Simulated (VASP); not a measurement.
## TaN: single point with PBEsol

Crystal: TaN.

```
Ta N
1.0
     0.00000    2.21132    2.21132
     2.21132    0.00000    2.21132
     2.21132    2.21132    0.00000
Ta N
1 1
Direct
  0.50000 0.50000 0.50000
  0.00000 0.00000 0.00000
```

```json
{
 "Program": "VASP 6.6.1",
 "Task": "single point",
 "Functional": "PBEsol",
 "Potentials or basis": "VASP PAW PBE potentials, release 64 (Ta_pv, N)",
 "Cutoff": "600 eV",
 "k mesh": "8 × 8 × 8",
 "Occupations": "gaussian, width 0.1 eV",
 "Spin": "no spin polarisation"
}
```

* Pressure: -9.7 GPa
* Band gap on the k mesh: zero (bands 8 and 9 overlap by 3.94 eV)

Levels at points of the mesh, in eV from the Fermi level:
| k point | band 6 | band 7 | band 8 | band 9 | band 10 | band 11 |
| --- | --- | --- | --- | --- | --- | --- |
| (0.00, 0.00, 0.00) | -3.79 | -3.79 | -2.13 | -2.13 | -2.13 | -0.03 |
| (0.50, 0.00, 0.00) | -7.51 | -7.51 | 1.81 | 1.81 | 1.91 | 3.70 |
| (0.50, 0.50, 0.00) | -5.43 | -4.62 | -4.62 | 1.99 | 3.42 | 3.42 |

Run time: 20 s on 1 thread of Intel Xeon 8481C, on a shared host, peak memory 0.16 GiB.

Caveat: the cell stands under tension; the PAW data sets were made with another functional, which shifts forces and pressure a little; spin-orbit coupling is left out, which moves the levels of the heavy elements.
